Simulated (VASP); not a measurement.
A run of VASP 6.6.1:

Contents of INCAR:

```
SYSTEM = IrO2
PREC = Accurate
ENCUT = 520
EDIFF = 1E-6
ISMEAR = 0
SIGMA = 0.1
LREAL = .False.
LASPH = .True.
NELM = 120
ALGO = Normal
ISIF = 2
LWAVE = .False.
LCHARG = .False.
LDIPOL = .True.
IDIPOL = 3
DIPOL = 0.5 0.5 0.374
GGA = PE
IVDW = 12
NBANDS = 38
GGA_COMPAT = .False.
NELMDL = -8
```

The input KPOINTS:

```
Automatic mesh
0
Gamma
  12 12 1
  0 0 0
```

POSCAR

```
IrO2
1.0
    2.9700716752      0.0000000000      0.0000000000
   -1.4850358376      2.5721575218      0.0000000000
    0.0000000000      0.0000000000     22.2907902853
Ir O
2 4
Direct
    0.0000000000      0.0000000000      0.2556076971
    0.8333333333      1.6666666667      0.4931674729
    0.3333333333      0.6666666667      0.3093382987
    0.3333333333      0.6666666667      0.2018770955
    0.5000000000      1.0000000000      0.5468980745
    0.5000000000      1.0000000000      0.4394368713
```

Potentials or basis: VASP PAW PBE potentials, release 64 (Ir_sv_GW, O).

Run with:

```console
$ cat potpaw_PBE.64/Ir_sv_GW/POTCAR potpaw_PBE.64/O/POTCAR > POTCAR
$ mpirun -np 1 vasp_std > vasp.out
```

Hardware: 1 thread of AMD EPYC 9R45 96-Core Processor (Zen 5), with other jobs on the host.

Question: How long does it take, and how much memory?

Answer: Wall time 5.9 min on 1 thread of AMD EPYC 9R45 96-Core Processor (Zen 5), with other jobs on the host, peak memory 0.41 GiB. Counts: scf iterations 27, k points 43.
